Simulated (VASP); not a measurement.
Set up this calculation in VASP 6.6.1, as the native input.

```
Task                   : single point
Functional             : PBE
Potentials or basis    : VASP PAW PBE potentials, release 64 (Si, O)
Cutoff                 : 520 eV
k mesh                 : 6 × 6 × 1
Occupations            : gaussian, width 0.01 eV
Spin                   : no spin polarisation
Dipole correction      : yes
Further INCAR settings : ALGO = Normal; EDIFF = 1e-06; NBANDS = 15; NELMDL = -8
```

The structure of SiO2 lies in POSCAR:

```
SiO2
1.0
    2.6723936084      0.0000000000      0.0000000000
   -1.3361968042      2.3143607538      0.0000000000
    0.0000000000      0.0000000000     27.8288401864
Si O
1 2
Direct
    0.0000000000      0.0000000000      0.3234055009
    0.3333333333      0.6666666667      0.3558442254
    0.6666666667      0.3333333333      0.2909667764
```

The input as run:

INCAR

```
PREC = Accurate
ENCUT = 520
EDIFF = 1E-6
ISMEAR = 0
SIGMA = 0.01
LREAL = F
LASPH = T
NELM = 120
ALGO = Normal
ISIF = 2
LWAVE = F
LCHARG = F
LDIPOL = T
IDIPOL = 3
DIPOL = 0.5 0.5 0.323
GGA = PE
NBANDS = 15
GGA_COMPAT = F
NELMDL = -8
```

KPOINTS

```
Automatic mesh
0
Gamma
  6 6 1
```

Potentials or basis: VASP PAW PBE potentials, release 64 (Si, O).

Launch:

```sh
$ cat potpaw_PBE.64/Si/POTCAR potpaw_PBE.64/O/POTCAR > POTCAR
$ mpirun -np 1 vasp_std > vasp.out
```

Results of the run:

```yaml
Largest_force: 0.582 eV/Å
Band_gap_on_the_k_mesh: 6.94 eV (least direct gap 7.57 eV)
```

Caveat: the k points lie up to 0.45 Å⁻¹ apart.

It took 31 s on 1 thread of Intel Xeon 8481C, on a shared host, peak memory 0.26 GiB.
